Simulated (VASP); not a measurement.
Crystal: BP.

```
CELL_PARAMETERS angstrom
3.03644 0.00000 0.00000
-1.51822 2.62963 0.00000
0.00000 0.00000 5.18309
ATOMIC_POSITIONS crystal
B 0.00000 0.00000 0.00000
B 0.00000 0.00000 0.50000
P 0.33333 0.66667 0.25000
P 0.66667 0.33333 0.75000
```

This cell differs from its parent crystal: atoms taken out.

* Program: VASP 6.6.1
* Task: relaxation of cell and atoms
* Functional: PBE
* Potentials or basis: VASP PAW PBE potentials, release 64 (B, P)
* Cutoff: 500 eV
* k mesh: 18 × 18 × 10
* Occupations: gaussian, width 0.1 eV
* Spin: no spin polarisation

At the start: pressure -0.6 GPa; volume 10.35 Å³/atom.

Task: Where does the relaxation end?

Result: Over 7 steps the energy falls by 2.6 meV/atom and the volume is 10.33 Å³/atom (-0.2 %); space group P6_3/mmc (No. 194, to 0.1 Å) before and after.

The path:
```
step  energy change (eV)  largest force (eV/Å)  pressure (GPa)  volume (Å³)
   1              0.0000                0.0000           -0.59        41.39
   2             -0.0047                0.0000            0.38        41.16
   3             -0.0072                0.0000            1.50        40.89
   4             -0.0097                0.0000            0.76        41.11
   5             -0.0099                0.0000            0.54        41.17
   6             -0.0102                0.0000            0.11        41.28
   7             -0.0102                0.0000            0.01        41.30
```

Final structure:
```
B P
1.0
     3.06502    0.00000    0.00000
    -1.53251    2.65438    0.00000
     0.00000    0.00000    5.07657
B P
2 2
Direct
  0.00000 0.00000 0.00000
  0.00000 0.00000 0.50000
  0.33333 0.66667 0.25000
  0.66667 0.33333 0.75000
```

Caveat: the cell differs from its parent crystal (atoms taken out).

Timing: the PBE cell relaxation behind this (4 atoms in its input) took 9.3 min on one MPI rank of Intel Xeon 8259CL. Command: `mpirun -np 1 vasp_std > vasp.out`. The host was shared, so the time is rough.
